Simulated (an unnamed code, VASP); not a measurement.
# Two plane-wave programs on CdSi2Te4

Contents of INCAR:

```
SYSTEM = CdSi2Te4
ALGO = Normal
EDIFF = 1E-7
ENCUT = 520
GGA = PE
ISIF = 2
ISMEAR = -5
LASPH = .True.
LCHARG = .False.
LREAL = .False.
LWAVE = .False.
NBANDS = 31
NELM = 100
PREC = Accurate
SIGMA = 0.1
```

Contents of KPOINTS:

```
k-points
0
Gamma
  4 4 4
  0 0 0
```

File POSCAR:

```
CdSi2Te4
1.0
    0.0000000000      5.9423180000      0.0000000000
    5.9423180000      0.0000000000      0.0000000000
    2.9711590000      2.9711590000     -5.9380080000
Cd Si Te
1 2 4
Direct
    0.0000000000      0.0000000000      0.0000000000
    0.5000000000      0.5000000000      0.0000000000
    0.7500000000      0.2500000000      0.5000000000
    0.3700000000      0.3900000000      0.7400000000
    0.6100000000      0.1100000000      0.2600000000
    0.8900000000      0.8700000000      0.7400000000
    0.1300000000      0.6300000000      0.2600000000
```

Input for the unnamed code:

```yaml
crystal:
  lattice:
    - [0.0, 5.942318, 0.0]
    - [5.942318, 0.0, 0.0]
    - [2.971159, 2.971159, -5.938008]
  atoms:
    - { symbol: Cd, position: [0.0, 0.0, 0.0] }
    - { symbol: Si, position: [0.5, 0.5, 0.0] }
    - { symbol: Si, position: [0.75, 0.25, 0.5] }
    - { symbol: Te, position: [0.37, 0.39, 0.74] }
    - { symbol: Te, position: [0.61, 0.11, 0.26] }
    - { symbol: Te, position: [0.89, 0.87, 0.74] }
    - { symbol: Te, position: [0.13, 0.63, 0.26] }
  symmetry: { tolerance: 0.0003 }
kpoints:
  mp_grid: { grid: [4, 4, 4], shift: [0, 0, 0] }
magnetization:
  spin_polarized: false
scf:
  occupations: { method: tetrahedron }
hamiltonian:
  pseudopotentials: { kind: paw }
  xc: pbe
basis:
  ecutwfc: 420
output:
  forces: true
  stress: true
  eigenvalues: true
```

Alike in both runs: task single point; functional PBE; k mesh 4 × 4 × 4; occupations tetrahedron; no spin polarisation.

|  | VASP | unnamed code |
| --- | --- | --- |
| version | VASP 6.6.1 | unnamed code |
| potentials or method | VASP PAW PBE potentials, release 64 (Cd, Si, Te) | PAW plane waves |
| plane-wave cutoff (eV) | 520 | 420 |
| valence electrons in the cell | 44 | 92 |

|  | VASP | unnamed code | unnamed code less VASP |
| --- | --- | --- | --- |
| gap on the k mesh at the Fermi level (eV) | none | none | - |
| pressure (GPa) | 7.9 | 7.8 | -0.13 |
| traceless stress, the component that is largest in VASP (GPa) | 0.59 | 0.61 | +0.019 |
| rms of the force components (eV/Å) | 0.783 | 0.771 | -0.0116 |

Atom by atom the forces differ by 0.012 eV/Å (rms over components). A gap of «none» marks a metal or a gap that the smearing closes. VASP's potentials hold 44 valence electrons a cell and the unnamed code's 92, so a difference there can come from the potentials and not from the codes. The unnamed code's warnings: band table not solved further, tetrahedron derivatives may miss energy slope.

Neither program's run includes spin-orbit coupling.

Cost of the runs:

|  | unnamed code | VASP |
| --- | --- | --- |
| wall time | 14 s | not given |
| run on | 1 thread | 1 core |
| processor | Arm Neoverse V1 | Intel Xeon Platinum 8259CL (Skylake/Cascade Lake) |
| launch command | `dft run input.yaml --threads 1 --pin off --max-ram 2560MiB --backend cpu --events-out ev --progress --plain --runs-dir out` | `mpirun -np 1 vasp_std > vasp.out` |

Each run was timed once on a host shared with other jobs, which can slow it. A time includes anything else that the run computed. The unnamed code was a development build.
